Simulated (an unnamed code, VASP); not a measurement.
## Ge in VASP and in the unnamed code

The input INCAR:

```
SYSTEM = Ge
PREC     = Accurate       ! precision mode
ENCUT    = 520            ! plane-wave cutoff, eV
EDIFF    = 1E-6           ! SCF threshold, eV
ISMEAR   = 0              ! smearing method
SIGMA    = 0.1            ! smearing width, eV
LREAL    = .FALSE.        ! projectors in reciprocal space
LASPH    = .TRUE.         ! aspherical terms in the spheres
NELM     = 80             ! most SCF steps
ALGO     = Normal         ! electronic algorithm
ISIF     = 2              ! what is computed and relaxed
LWAVE    = .FALSE.        ! write WAVECAR
LCHARG   = .FALSE.        ! write CHGCAR
LDIPOL   = .TRUE.       
IDIPOL   = 3            
DIPOL    = 0.5 0.5 0.500
NBANDS   = 21             ! bands
```

KPOINTS

```
regular mesh
0
G
  12 12 1
  0 0 0
```

POSCAR

```
Ge
1.0
    4.0220000000      0.0000000000      0.0000000000
   -2.0110000000      3.4831541740      0.0000000000
    0.0000000000      0.0000000000     28.0000000000
Ge
2
Direct
    0.3333333333      0.6666666667      0.5051071429
    0.6666666667      0.3333333333      0.4948928571
```

Input for the unnamed code:

```yaml
crystal:
  lattice:
    - [4.022, 0.0, 0.0]
    - [-2.011, 3.483154174, 0.0]
    - [0.0, 0.0, 28.0]
  atoms:
    - { symbol: Ge, position: [0.3333333333, 0.6666666667, 0.5051071429] }
    - { symbol: Ge, position: [0.6666666667, 0.3333333333, 0.4948928571] }
  periodic: [true, true, false]
basis:
  ecutwfc: 420
kpoints:
  mp_grid: { grid: [12, 12, 1] }
hamiltonian:
  xc: lda
  pseudopotentials: { kind: paw, paw: { folder: soft_1 } }
scf:
  occupations: { method: gaussian, width: 0.1 }
output:
  forces: true
  stress: true
  eigenvalues: true
```

Alike in both runs: task single point; functional LDA; k mesh 12 × 12 × 1; occupations gaussian, width 0.1 eV; no spin polarisation.

```csv
,VASP,unnamed code
version,VASP 6.6.1,unnamed code
potentials or method,"VASP PAW LDA potentials, release 64 (Ge_d), cutoff 520 eV","scalar-relativistic, plane waves, PAW"
valence electrons in the cell,28,28
```

VASP gave:

```
gap on the k mesh at the Fermi level (eV) : none
rms of the force components (eV/Å)        : 0.271
```

Question: Which values does the unnamed code return?

Answer: gap on the k mesh at the Fermi level (eV): none; rms of the force components (eV/Å): 0.275.

LDA's correlation is that of Perdew and Zunger in VASP and of Perdew and Wang (1992) in the unnamed code. Atom by atom the forces differ by 0.004 eV/Å (rms over components). A gap of «none» marks a metal or a gap that the smearing closes.

Run times:

|  | VASP | unnamed code |
| --- | --- | --- |
| wall time | not given | 5.8 s |
| run on | 1 core | 1 thread |
| processor | Intel Xeon Platinum 8375C (Ice Lake) | Arm Neoverse V2 |
| launch command | `mpirun -np 1 vasp_std > vasp.out` | `dft run input.yaml --threads 1 --pin off --max-ram 3072MiB --backend cpu --events-out ev --progress --plain --runs-dir out` |

Each run was timed once on a shared host, so it is rough. A run may also have computed things that aren't shown. The unnamed code was a development build. These times show the scale of the cost.
